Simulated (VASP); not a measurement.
# NbCd3: single point with PBE

NbCd3:

```
Nb Cd
1.0
     4.21500    0.00000    0.00000
     0.00000    4.21500    0.00000
     0.00000    0.00000    4.21500
Nb Cd
1 3
Direct
  0.00000 0.00000 0.00000
  0.00000 0.50000 0.52372
  0.50000 0.00000 0.50000
  0.50000 0.50000 0.00000
```

```json
{"Program": "VASP 6.6.1", "Task": "single point", "Functional": "PBE", "Potentials or basis": "VASP PAW PBE potentials, release 64 (Nb_sv, Cd)", "Cutoff": "500 eV", "k mesh": "5 × 5 × 5", "Occupations": "fermi-dirac, width 0.1 eV", "Spin": "no spin polarisation"}
```

```yaml
Pressure: 8.1 GPa
Largest_force: 0.658 eV/Å
Band_gap_on_the_k_mesh: zero (an odd number of electrons rules out a gap without spin polarisation)
```

Forces in eV/Å, atoms in the order of the input:
```
Nb   0.000  0.000  0.454
Cd   0.000  0.000 -0.658
Cd   0.000  0.000 -0.096
Cd   0.000  0.000  0.300
```

Levels at points of the mesh, in eV from the Fermi level:
```
           k point  band 20  band 21  band 22  band 23  band 24  band 25  band 26  band 27  band 28  band 29
(0.00, 0.00, 0.00)    -7.49    -0.87    -0.84     0.30     0.31     0.34     1.36     1.36     1.36     5.64
```

It took 42 s on 1 thread of Intel Xeon 8481C, with other jobs on the host, peak memory 0.2 GiB.

Caveat: the cell stands under pressure.
